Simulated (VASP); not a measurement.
Input of a VASP 6.6.1 run:

File INCAR:

```
PREC = Accurate
ENCUT = 520
EDIFF = 1E-6
ISMEAR = -1
SIGMA = 0.01
LREAL = Auto
LASPH = T
NELM = 80
ALGO = Normal
ISIF = 2
LWAVE = F
LCHARG = F
GGA = PE
IBRION = 2
NSW = 90
EDIFFG = -0.02
NELECT = 194.0
```

The input KPOINTS:

```
Automatic mesh
0
Gamma
  1 1 1
```

The input POSCAR:

```
LiTi8O16
1.0
    0.0000000000     -7.5970067500      0.0000000000
    7.5970067500      0.0000000000      0.0000000000
   -1.8992516900      1.8992516900      4.8515712600
Ti O Li
8 16 1
Direct
   -0.0094900400     -0.0031569600     -0.0017260200
    0.3750000000      0.1250000000      0.5000000000
    0.0000000000      0.5000000000      0.0000000000
    0.3761324800      0.6228340200      0.4937819600
    0.5044496200     -0.0023972500      0.0008265300
    0.8750000000      0.1250000000      0.5000000000
    0.5000000000      0.5000000000      0.0000000000
    0.8784866700      0.6218423000      0.5006780000
    0.4782044900      0.2282044900      0.9128179700
    0.1032044900      0.1032044900      0.4128179700
    0.2728498700      0.0252438600      0.0883050200
    0.3967955100      0.3967955100      0.5871820300
    0.4845148000      0.7279673200      0.9101849700
    0.0984374200      0.6244683600      0.4082738300
    0.2717955100      0.5217955100      0.0871820300
    0.3919717000      0.9007594300      0.5913232600
    0.9782044900      0.2282044900      0.9128179700
    0.6006233400      0.1094029900      0.4103434500
    0.7735706700      0.0176386700      0.0915429100
    0.8967955100      0.3967955100      0.5871820300
    0.9984645700      0.7290138700      0.9132484500
    0.6002357000      0.6224645100      0.4076116000
    0.7725079300      0.5026265400      0.0882933900
    0.8785325600      0.9010045600      0.5938915000
    0.1702340000      0.3701400000      0.6809330000
```

Potentials or basis: VASP PAW PBE potentials, release 64 (Ti_sv, O, Li_sv).

Command:

```sh
$ cat potpaw_PBE.64/Ti_sv/POTCAR potpaw_PBE.64/O/POTCAR potpaw_PBE.64/Li_sv/POTCAR > POTCAR
$ mpirun -np 1 vasp_gam > vasp.out
```

(1) Predict the energy gained by relaxing.

## Answers

(1) 51.0 meV/atom.

Caveat: the k points lie up to 1.28 Å⁻¹ apart, too coarse for converged energies, forces and pressures; the cell carries a net charge on a neutralising background, which shifts energy and pressure.

The PBE relaxation behind this (25 atoms in its input) took 48 min of wall time on one MPI rank of Intel Xeon Platinum 8259CL (Skylake/Cascade Lake). The host was shared with other jobs.
